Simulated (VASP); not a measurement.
Wanted: the native input for a VASP 6.6.1 run.

| Property | Result |
| --- | --- |
| Task | single point |
| Functional | PBE |
| Potentials or basis | VASP PAW PBE potentials, release 64 (Zn, Ge_d) |
| Cutoff | 520 eV |
| k mesh | 4 × 4 × 4 |
| Occupations | gaussian, width 0.1 eV |
| Spin | no spin polarisation |
| Dipole correction | no |
| Further INCAR settings | ALGO = Normal; EDIFF = 1e-06; NBANDS = 35 |

The structure of ZnGe3 lies in POSCAR:

```
ZnGe3
1.0
    4.2891900000      0.0237800000     -0.0311000000
    0.0237800000      4.2856000000     -0.0045300000
   -0.0311000000     -0.0045300000      4.3099900000
Zn Ge
1 3
Direct
    0.0044300000      0.0009700000      0.0081800000
    0.9925364600      0.4942432651      0.5057788203
    0.4958000000      0.9970100000      0.5061200000
    0.5068700000      0.5053100000      0.0008500000
```

These files were run (other wordings do the same):

INCAR

```
SYSTEM = ZnGe3
ALGO = Normal
EDIFF = 1E-6
ENCUT = 520
GGA = PE
ISIF = 2
ISMEAR = 0
LASPH = .True.
LCHARG = .False.
LREAL = .False.
LWAVE = .False.
NBANDS = 35
NELM = 80
PREC = Accurate
SIGMA = 0.1
```

KPOINTS

```
k-points
0
Gamma
  4 4 4
  0 0 0
```

Potentials or basis: VASP PAW PBE potentials, release 64 (Zn, Ge_d).

Launch:

```bash
$ cat potpaw_PBE.64/Zn/POTCAR potpaw_PBE.64/Ge_d/POTCAR > POTCAR
$ mpirun -np 1 vasp_std > vasp.out
```

It gave:

* Pressure: -4.0 GPa
* Largest force: 0.027 eV/Å
* Band gap on the k mesh: zero (band 27 reaches 6.13 eV, above the bottom of band 28 at 2.11 eV)

Caveat: the k points lie up to 0.37 Å⁻¹ apart.

It took 2.4 min on 1 thread of AMD EPYC 7R13, on a shared host, peak memory 0.19 GiB.
